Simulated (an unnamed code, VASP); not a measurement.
# CuMo2 in VASP and in the unnamed code

```xyz
3
Lattice="0.0000 2.9027 2.9027 2.9027 0.0000 2.9027 2.9027 2.9027 0.0000" Properties=species:S:1:pos:R:3 pbc="T T T"
Cu    0.0000    0.0000    0.0000
Mo    1.4513    1.4513    1.4513
Mo    4.3540    4.3540    4.3540
```

Alike in both runs: functional PBE; k mesh 14 × 14 × 14; occupations gaussian, width 0.1 eV; no spin polarisation.

The unnamed code relaxed the structure, and its values are those at the end. VASP's run is a single point on that final structure, the one shown.

|  | VASP | unnamed code |
| --- | --- | --- |
| version | VASP 6.6.1 | unnamed code |
| potentials or method | VASP PAW PBE potentials, release 64 (Cu, Mo_sv) | scalar-relativistic, plane waves, PAW |
| plane-wave cutoff (eV) | 520 | 420 |
| valence electrons in the cell | 39 | 47 |

VASP gave:

- gap on the k mesh at the Fermi level (eV): none
- pressure (GPa): 0.2

Which values does the unnamed code return?

gap on the k mesh at the Fermi level (eV): none; pressure (GPa): 0.0.

A gap of «none» marks a metal or a gap that the smearing closes. VASP's potentials hold 39 valence electrons a cell and the unnamed code's 47, so a difference there can come from the potentials and not from the codes.

Time and hardware:

- unnamed code: 35 s of wall time on 1 thread of an Intel Xeon Platinum 8375C (Ice Lake), started by `dft run input.yaml --threads 1 --pin off --max-ram 2560MiB --backend cpu --events-out ev --progress --plain --runs-dir out`.

Each time is that of a single run on a host shared with other jobs, which can slow it. The unnamed code's time covers its whole relaxation, of 4 steps. The unnamed code was a development build.
